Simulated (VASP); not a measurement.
CdF2, a slab with vacuum:

```xyz
3
Lattice="3.5042 0.0000 0.0000 -1.7521 3.0347 0.0000 0.0000 0.0000 28.2548" Properties=species:S:1:pos:R:3 pbc="T T T"
Cd    0.0000    0.0000    9.0000
F     0.0000    2.0231    9.9786
F     1.7521    1.0116    8.0214
```

Base run:

```yaml
Program: VASP 6.6.1
Functional: r2SCAN
Potentials_or_basis: VASP PAW PBE potentials, release 64 (Cd, F)
Cutoff: 520 eV
k_mesh: 12 × 12 × 1
Occupations: gaussian, width 0.01 eV
Spin: no spin polarisation
```

Its results: band gap on the k mesh 4.59 eV; largest force 0.094 eV/Å.

Question: The run is repeated on the same cell with these changes: functional from r2SCAN to PBE; occupations from gaussian, width 0.01 eV to fermi-dirac, width 0.02 eV. What comes out?

Answer: Band gap on the k mesh 3.91 eV; largest force 0.371 eV/Å.

Caveats: the PAW data sets were made with another functional, which shifts forces and pressure a little (at least some runs).

A k mesh can miss the band edges.

Wall-clock times with 3 atoms in the input: PBE single point, 83 s; r2SCAN single point, 4.8 min. They ran on one MPI rank of Intel Xeon 6975P-C (Granite Rapids). Launch command: `mpirun -np 1 vasp_std > vasp.out`. Each time covers all that its run computed. The hosts were shared with other jobs, which can slow a run.
